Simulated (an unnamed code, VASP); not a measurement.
## Two plane-wave programs on Si7Ge

```
Si Ge
1.0
     5.46540    0.00000    0.00000
     0.00000    5.46540    0.00000
     0.00000    0.00000    5.46540
Si Ge
7 1
Direct
  0.25262 0.25262 0.25262
  0.00000 0.50000 0.50000
  0.50000 0.50000 0.00000
  0.50000 0.00000 0.50000
  0.74738 0.25262 0.74738
  0.74738 0.74738 0.25262
  0.25262 0.74738 0.74738
  0.04754 0.04754 0.04754
```

Alike in both runs: task single point; functional PBEsol; k mesh 6 × 6 × 6; occupations gaussian, width 0.03 eV; no spin polarisation.

```csv
,VASP,unnamed code
version,VASP 6.6.1,unnamed code
potentials or method,"VASP PAW PBE potentials, release 64 (Si, Ge_d)","scalar-relativistic, plane waves, PAW"
plane-wave cutoff (eV),520,420
valence electrons in the cell,42,42
```

VASP gave:

* gap on the k mesh at the Fermi level (eV): 0.15
* least direct gap on the mesh (eV): 0.30
* pressure (GPa): 2.9
* traceless stress, the component that is largest in VASP (GPa): 5.14
* rms of the force components (eV/Å): 2.893

Problem. Estimate the unnamed code's values.

Solution. gap on the k mesh at the Fermi level (eV): 0.15; least direct gap on the mesh (eV): 0.30; pressure (GPa): 2.8; traceless stress, the component that is largest in VASP (GPa): 5.14; rms of the force components (eV/Å): 2.895.

VASP's potentials were made for PBE, not for PBEsol. Atom by atom the forces differ by 0.004 eV/Å (rms over components).

Time and hardware:

- unnamed code: 8.9 s of wall time on 2 threads of an Arm Neoverse V1, started by `dft run input.yaml --threads 2 --pin off --max-ram 5120MiB --backend cpu --events-out ev --progress --plain --runs-dir out`.

Each run was timed once on a shared host, so it is rough. A time includes anything else that the run computed. The unnamed code was a development build. These times show the scale of the cost.
